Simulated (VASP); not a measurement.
# MnSn3 (Fm-3m) in VASP: a series of runs

The runs below take MnSn3 through relaxation of cell and atoms, single point, with PBE.

All numbers are computed with VASP 6.6.1; they aren't measurements. Logs are shortened: lines on timing, memory, paths and dates and some standing lists are left out, and cuts for length are marked.

### Step 1. The cell of the first run

The structure is cubic, space group Fm-3m (No. 225). The conventional cell has a = 7.337 Å, b = 7.337 Å, c = 7.337 Å, α = 90.00°, β = 90.00°, γ = 90.00°. Within 4.2 Å of Sn (site symmetry -43m) lie 10 Sn at 3.18 to 3.67 Å and 4 Mn at 3.18 Å. Within 4.2 Å of Sn (site symmetry m-3m) lie 8 Sn at 3.18 Å and 6 Mn at 3.67 Å. Mn (site symmetry m-3m) has 14 Sn at 3.18 to 3.67 Å within 4.2 Å.

### Step 2. Relaxation of cell and atoms, PBE

Contents of INCAR:

```
  PREC = Accurate
  ENCUT = 600
  EDIFF = 1E-6
  ISMEAR = 0
  SIGMA = 0.1
  LREAL = False
  LASPH = True
  NELM = 100
  ALGO = Fast
  ISIF = 3
  LWAVE = False
  LCHARG = False
  GGA = PE
  IBRION = 2
  NSW = 80
  EDIFFG = -0.01
```

Contents of KPOINTS:

```
regular mesh
0
Gamma
  10 10 10
```

Contents of POSCAR:

```
MnSn3
1.0
    0.0000000000      3.6684432068      3.6684432068
    3.6684432068      0.0000000000      3.6684432068
    3.6684432068      3.6684432068      0.0000000000
Sn Mn
3 1
Direct
    0.2500000000      0.2500000000      0.2500000000
    0.7500000000      0.7500000000      0.7500000000
    0.5000000000      0.5000000000      0.5000000000
    0.0000000000      0.0000000000      0.0000000000
```

Potentials or basis: VASP PAW PBE potentials, release 64 (Sn_d, Mn_pv).

On the command line:

```
$ cat potpaw_PBE.64/Sn_d/POTCAR potpaw_PBE.64/Mn_pv/POTCAR > POTCAR
$ mpirun -np 1 vasp_std > vasp.out
```

OUTCAR:

```text
PREC = Accurate
   ENCUT = 600
   EDIFF = 1E-6
   ISMEAR = 0
   LREAL = False
   LASPH = True
   NELM = 100
   ISIF = 3
   GGA = PE
   IBRION = 2
   NSW = 80
   EDIFFG = -0.01

 ion  position               nearest neighbor table
   1  0.250  0.250  0.250-   3 3.18   4 3.18   4 3.18   4 3.18   4 3.18   3 3.18   3 3.18   3 3.18
                             2 3.67   2 3.67   2 3.67   2 3.67   2 3.67   2 3.67
   2  0.750  0.750  0.750-   3 3.18   4 3.18   3 3.18   3 3.18   3 3.18   4 3.18   4 3.18   4 3.18
                             1 3.67   1 3.67   1 3.67   1 3.67   1 3.67   1 3.67
   3  0.500  0.500  0.500-   1 3.18   2 3.18   1 3.18   1 3.18   1 3.18   2 3.18   2 3.18   2 3.18

   4  0.000  0.000  0.000-   1 3.18   2 3.18   2 3.18   2 3.18   2 3.18   1 3.18   1 3.18   1 3.18

  LATTYP: Found a face centered cubic cell.
 ALAT       =     7.3368864136

  Lattice vectors:

 A1 = (   0.0000000000,   3.6684432068,   3.6684432068)
 A2 = (   3.6684432068,   0.0000000000,   3.6684432068)
 A3 = (   3.6684432068,   3.6684432068,   0.0000000000)

Analysis of symmetry for initial positions (statically):
=====================================================================
 Subroutine PRICEL returns:
 Original cell was already a primitive cell.

 Routine SETGRP: Setting up the symmetry group for a
 face centered cubic supercell.

 Subroutine GETGRP returns: Found 48 space group operations
 (whereof 48 operations were pure point group operations)
 out of a pool of 48 trial point group operations.

The static configuration has the point symmetry O_h .

Analysis of symmetry for dynamics (positions and initial velocities):
=====================================================================
 Subroutine PRICEL returns:
 Original cell was already a primitive cell.

 Routine SETGRP: Setting up the symmetry group for a
 face centered cubic supercell.

 Subroutine GETGRP returns: Found 48 space group operations
 (whereof 48 operations were pure point group operations)
 out of a pool of 48 trial point group operations.

The dynamic configuration has the point symmetry O_h .

 Subroutine INISYM returns: Found 48 space group operations
 (whereof 48 operations are pure point group operations),
 and found     1 'primitive' translations

----------------------------------------------------------------------------------------

                                     Primitive cell

  volume of cell :      98.7360

  direct lattice vectors                    reciprocal lattice vectors
     0.000000000  3.668443207  3.668443207    -0.136297599  0.136297599  0.136297599
     3.668443207  0.000000000  3.668443207     0.136297599 -0.136297599  0.136297599
     3.668443207  3.668443207  0.000000000     0.136297599  0.136297599 -0.136297599

  length of vectors
     5.187962136  5.187962136  5.187962136     0.236074366  0.236074366  0.236074366

  position of ions in fractional coordinates (direct lattice)
     0.250000000  0.250000000  0.250000000
     0.750000000  0.750000000  0.750000000
     0.500000000  0.500000000  0.500000000
     0.000000000  0.000000000  0.000000000

  ion indices of the primitive-cell ions
   primitive index   ion index
                 1           1
                 2           2
                 3           3
                 4           4

----------------------------------------------------------------------------------------

 KPOINTS: regular mesh

Automatic generation of k-mesh.
 Grid dimensions read from file:
 generate k-points for:   10   10   10

 Generating k-lattice:

  Cartesian coordinates                     Fractional coordinates (reciprocal lattice)
    -0.013629760  0.013629760  0.013629760     0.100000000  0.000000000  0.000000000
     0.013629760 -0.013629760  0.013629760     0.000000000  0.100000000  0.000000000
     0.013629760  0.013629760 -0.013629760     0.000000000  0.000000000  0.100000000

  Length of vectors
     0.023607437  0.023607437  0.023607437

  Shift w.r.t. Gamma in fractional coordinates (k-lattice)
     0.000000000  0.000000000  0.000000000

 Subroutine IBZKPT returns following result:
 ===========================================

 Found     47 irreducible k-points:

 Following reciprocal coordinates:
            Coordinates               Weight
  0.000000  0.000000  0.000000      1.000000
  0.100000  0.000000  0.000000      8.000000
  0.200000  0.000000  0.000000      8.000000
  0.300000  0.000000  0.000000      8.000000
  0.400000  0.000000  0.000000      8.000000
  0.500000  0.000000  0.000000      4.000000
[... 16 lines left out ...]
  0.300000  0.300000  0.000000      6.000000
  0.400000  0.300000  0.000000     24.000000
 [... further k-points ...]
   k-points           NKPTS =     47   k-points in BZ     NKDIM =     47   number of bands    NBANDS=     33
   number of dos      NEDOS =    301   number of ions     NIONS =      4
   total plane-waves  NPLWV =  74088
   dimension x,y,z NGX =    42 NGY =   42 NGZ =   42
   dimension x,y,z NGXF=    84 NGYF=   84 NGZF=   84
   ions per type =               3   1
   NGX,Y,Z   is equivalent  to a cutoff of  13.46, 13.46, 13.46 a.u.
   NGXF,Y,Z  is equivalent  to a cutoff of  26.92, 26.92, 26.92 a.u.
 SYSTEM =  unknown system
   PREC   = accura    normal or accurate (medium, high low for compatibility)
   ISTART =      0    job   : 0-new  1-cont  2-samecut
   ICHARG =      2    charge: 1-file 2-atom 10-const
   ISPIN  =      1    spin polarized calculation?
   LNONCOLLINEAR =      F non collinear calculations
   LSORBIT =      F    spin-orbit coupling
   LASPH  =      T    aspherical Exc in radial PAW
   ENCUT  =  600.0 eV  44.10 Ry    6.64 a.u.  10.36 10.36 10.36*2*pi/ulx,y,z
   NELM   =    100;   NELMIN=  2; NELMDL= -5     # of ELM steps
   EDIFF  = 0.1E-05   stopping-criterion for ELM
   LREAL  =      F    real-space projection
   EDIFFG = -.1E-01   stopping-criterion for IOM
   NSW    =     80    number of steps for IOM
   IBRION =      2    ionic relax: 0-MD 1-quasi-New 2-CG
   NFREE  =      1    steps in history (QN), initial steepest desc. (CG)
   ISIF   =      3    stress and relaxation
   ISYM   =      2    0-nonsym 1-usesym 2-fastsym
   POTIM  = 0.5000    time-step for ionic-motion
   TEBEG  =    0.0;   TEEND  =   0.0 temperature during run
   PSTRESS=    0.0 pullay stress
   NELECT =      55.0000    total number of electrons
   NUPDOWN=      -1.0000    fix difference up-down
   EMIN   =  10.00;   EMAX   =-10.00  energy-range for DOS
   EFERMI =   0.00;   METHOD = LEGACY
   ISMEAR =     0;   SIGMA  =   0.10  broadening in eV -4-tet -1-fermi 0-gaus
   EFERMI_NEDOS =   21; number of points for ismear=-14 and -15
   IALGO  =     68    algorithm
   IMIX   =      4    mixing-type and parameters
     AMIX     =   0.40;   BMIX     =  1.00
     AMIX_MAG =   1.60;   BMIX_MAG =  1.00
  volume/ion in A,a.u.               =      24.68       166.58
  Fermi-wavevector in a.u.,A,eV,Ry     =   1.347009  2.545478 24.686874  1.814434
  Thomas-Fermi vector in A             =   2.474795
   LORBIT       =      0    0 simple, 1 ext, 2 COOP (PROOUT), +10 PAW based schemes
   GGA     = PE    functional components
   LHFCALC =     F    Hartree Fock is set to
   AEXX    =    0.0000 exact exchange contribution
   IVDW    =     0    specifies the selected vdW correction
   LEPSILON=     F    determine dielectric tensor
   LRPA    =     F    only Hartree local field effects (RPA)
 conjugate gradient relaxation of ions
 non-spin polarized calculation
 RMM-DIIS sequential band-by-band and
 Gauss-broadening in eV      SIGMA  =   0.10
  energy-cutoff  :      600.00
  volume of cell :       98.74
 maximum number of plane-waves:      3324
 NGX is ok and might be reduce to    42
   NGX = 21   NGY = 21   NGZ = 21

--------------------------------------- Ionic step        1  -------------------------------------------

 number of electron      54.9999992 magnetization

 Free energy of the ion-electron system (eV)
  ---------------------------------------------------
  ext. energy  EPLUGINS =         0.00000000
  ---------------------------------------------------
  free energy    TOTEN  =       -17.51476251 eV

  energy without entropy =      -17.45981622  energy(sigma->0) =      -17.48728937

------------------------ aborting loop because EDIFF is reached ----------------------------------------

  FORCE on cell =-STRESS in cart. coord.  units (eV):
  Direction    XX          YY          ZZ          XY          YZ          ZX
  --------------------------------------------------------------------------------------
  -------------------------------------------------------------------------------------
  Total       -3.9372270     -3.9372270     -3.9372270      0.0000000     -0.0000000      0.0000000
  in kB      -63.8889336    -63.8889336    -63.8889336      0.0000000     -0.0000000      0.0000000
  external PRESSURE =     -63.8889336 kB  Pullay stress =       0.0000000 kB

 VOLUME and BASIS-vectors are now :
 -----------------------------------------------------------------------------
  energy-cutoff  :      600.00
  volume of cell :       98.74
      direct lattice vectors                 reciprocal lattice vectors
     0.000000000  3.668443207  3.668443207    -0.136297599  0.136297599  0.136297599
     3.668443207  0.000000000  3.668443207     0.136297599 -0.136297599  0.136297599
     3.668443207  3.668443207  0.000000000     0.136297599  0.136297599 -0.136297599
[... 191 lines left out ...]
 POSITION                                       TOTAL-FORCE (eV/Angst)
 -----------------------------------------------------------------------------------
      1.76183      1.76183      1.76183         0.000000      0.000000      0.000000
      5.28548      5.28548      5.28548        -0.000000     -0.000000     -0.000000
      3.52365      3.52365      3.52365         0.000000      0.000000      0.000000
      0.00000      0.00000     -0.00000         0.000000      0.000000      0.000000
 -----------------------------------------------------------------------------------
    total drift:                               -0.000000     -0.000000      0.000000

  FREE ENERGIE OF THE ION-ELECTRON SYSTEM (eV)
  ---------------------------------------------------
  free  energy   TOTEN  =       -17.7737456669 eV

  energy  without entropy=      -17.7303577776  energy(sigma->0) =      -17.75205172

--------------------------------------- Ionic step        7  -------------------------------------------

 number of electron      54.9999990 magnetization

 Free energy of the ion-electron system (eV)
  ---------------------------------------------------
  ext. energy  EPLUGINS =         0.00000000
  ---------------------------------------------------
  free energy    TOTEN  =       -17.77374604 eV

  energy without entropy =      -17.73035391  energy(sigma->0) =      -17.75204998

 E-fermi :   8.8902     XC(G=0): -11.1377

 val. band max:        8.8703950119   @ k =   0.3000   0.2000   0.1000
 cond. band min:       8.8955765550   @ k =  -0.4000   0.4000   0.2000
 fundamental gap:      0.0251815431
 Fermi energy:         8.8901977150

 k-point     1 :       0.0000    0.0000    0.0000
  band No.  band energies     occupation
      1     -38.4417      2.00000
      2     -38.4417      2.00000
      3     -38.4417      2.00000
      4     -12.6741      2.00000
      5     -12.6741      2.00000
      6     -12.6741      2.00000
[... 853 lines left out ...]
     32      12.4502      0.00000
     33      13.0059      0.00000

 [... further k-points ...]
[... 5 lines left out ...]
  --------------------------------------------------------------------------------------
  -------------------------------------------------------------------------------------
  Total       -0.0315891     -0.0315891     -0.0315891      0.0000000      0.0000000      0.0000000
  in kB       -0.5784153     -0.5784153     -0.5784153      0.0000000      0.0000000      0.0000000
  external PRESSURE =      -0.5784153 kB  Pullay stress =       0.0000000 kB

 VOLUME and BASIS-vectors are now :
 -----------------------------------------------------------------------------
  energy-cutoff  :      600.00
  volume of cell :       87.50
      direct lattice vectors                 reciprocal lattice vectors
    -0.000000000  3.523650671  3.523650671    -0.141898289  0.141898289  0.141898289
     3.523650671  0.000000000  3.523650671     0.141898289 -0.141898289  0.141898289
     3.523650671  3.523650671 -0.000000000     0.141898289  0.141898289 -0.141898289

 POSITION                                       TOTAL-FORCE (eV/Angst)
 -----------------------------------------------------------------------------------
      1.76183      1.76183      1.76183        -0.000000     -0.000000     -0.000000
      5.28548      5.28548      5.28548         0.000000      0.000000      0.000000
      3.52365      3.52365      3.52365         0.000000     -0.000000     -0.000000
      0.00000      0.00000      0.00000         0.000000     -0.000000     -0.000000
 -----------------------------------------------------------------------------------
    total drift:                               -0.000000     -0.000000      0.000000

  FREE ENERGIE OF THE ION-ELECTRON SYSTEM (eV)
  ---------------------------------------------------
  free  energy   TOTEN  =       -17.7737460431 eV

  energy  without entropy=      -17.7303539145  energy(sigma->0) =      -17.75204998

 reached required accuracy - stopping structural energy minimisation
```

Wall time 20 min (1 thread of Intel Xeon Platinum 8375C at 2.90GHz (Ice Lake), shared host); peak memory 0.39 GiB.

What came out:

```
Free energy                           : -17.7737 eV
Relaxed volume                        : 21.88 Å³/atom
Relaxed cell                          : a = 4.983 Å, b = 4.983 Å, c = 4.983 Å, α = 60.00°, β = 60.00°, γ = 60.00°
Space group after relaxing (to 0.1 Å) : Fm-3m (No. 225)
Energy gained by relaxing             : 64.7 meV/atom
Ionic steps                           : 7
Pressure after relaxing               : -0.1 GPa
Band gap on the k mesh                : zero (an odd number of electrons rules out a gap without spin polarisation)
```

The path:
| step | energy change (eV) | largest force (eV/Å) | pressure (GPa) | volume (Å³) |
| --- | --- | --- | --- | --- |
| 1 | 0.0000 | 0.0000 | -6.39 | 98.74 |
| 2 | -0.2315 | 0.0000 | 1.37 | 85.33 |
| 3 | -0.2590 | 0.0000 | 0.09 | 87.29 |
| 4 | -0.2590 | 0.0000 | -0.11 | 87.51 |
| 5 | -0.2590 | 0.0000 | -0.11 | 87.51 |
| 6 | -0.2590 | 0.0000 | -0.08 | 87.50 |
| 7 | -0.2590 | 0.0000 | -0.06 | 87.50 |

Final structure:
```
Sn Mn
1.0
     0.00000    3.52365    3.52365
     3.52365    0.00000    3.52365
     3.52365    3.52365    0.00000
Sn Mn
3 1
Cartesian
  1.7618 1.7618 1.7618
  5.2855 5.2855 5.2855
  3.5237 3.5237 3.5237
  0.0000 0.0000 0.0000
```

Caveat: spin-orbit coupling is left out, which moves the levels of the heavy elements; the run has no spin polarisation.

### Step 3. Single point, PBE, collinear spin, ferromagnetic start

Contents of INCAR:

```
SYSTEM = MnSn3
PREC = Accurate
ENCUT = 520
EDIFF = 1E-6
ISMEAR = 0
SIGMA = 0.1
LREAL = .False.
LASPH = .True.
NELM = 150
ALGO = Fast
ISIF = 2
LWAVE = .False.
LCHARG = .True.
ISPIN = 2
MAGMOM = 0 0 0 0.5
LORBIT = 11
LMAXMIX = 4
GGA = PE
LELF = .True.
LVHAR = .True.
NBANDS = 40
```

Contents of KPOINTS:

```
regular mesh
0
Gamma
  10 10 10
  0 0 0
```

POSCAR is that of step 2.

Potentials or basis: VASP PAW PBE potentials, release 64 (Sn_d, Mn_pv).

On the command line:

```
$ cat potpaw_PBE.64/Sn_d/POTCAR potpaw_PBE.64/Mn_pv/POTCAR > POTCAR
$ mpirun -np 1 vasp_std > vasp.out
```

Wall time 7.9 min (1 thread of Intel Xeon Platinum 8488C (Sapphire Rapids), shared host); peak memory 0.46 GiB.

The run converged. Its results:

| Item | Value |
| --- | --- |
| Free energy | -17.6378 eV |
| Pressure | -4.0 GPa |
| Net moment | -0.43 μB per cell |
| Site moments | Sn +0.05, -0.01 (each value once); Mn -0.60 μB |
| Valence electrons inside the program's atomic spheres | Sn 12.16, 12.17 (each value once); Mn 11.41 |

Levels at points of the mesh, in eV from the Fermi level:
Spin up:
```
           k point  band 23  band 24  band 25  band 26  band 27  band 28  band 29  band 30  band 31  band 32
(0.00, 0.00, 0.00)    -1.98    -1.98    -0.83    -0.83    -0.83    -0.83    -0.83     1.68     1.68     1.68
(0.50, 0.00, 0.00)    -2.70    -1.62    -0.86    -0.86    -0.41    -0.41     0.70     0.71     1.03     2.74
(0.50, 0.50, 0.00)    -3.87    -2.48    -0.72    -0.49     0.08     0.08     0.93     3.35     3.78     3.78
```
Spin down:
| k point | band 25 | band 26 | band 27 | band 28 | band 29 | band 30 | band 31 | band 32 |
| --- | --- | --- | --- | --- | --- | --- | --- | --- |
| (0.00, 0.00, 0.00) | -0.82 | -0.82 | -0.82 | -0.12 | -0.12 | 0.74 | 0.74 | 0.74 |
| (0.50, 0.00, 0.00) | -0.89 | -0.89 | -0.81 | -0.81 | -0.13 | 0.73 | 0.73 | 2.79 |
| (0.50, 0.50, 0.00) | -1.17 | -1.17 | -0.48 | 0.03 | 0.27 | 3.35 | 3.67 | 3.67 |

Caveat: the cell stands under tension; spin-orbit coupling is left out, which moves the levels of the heavy elements.

The gap in the log of VASP goes by the Fermi energy; the results here count the filled bands.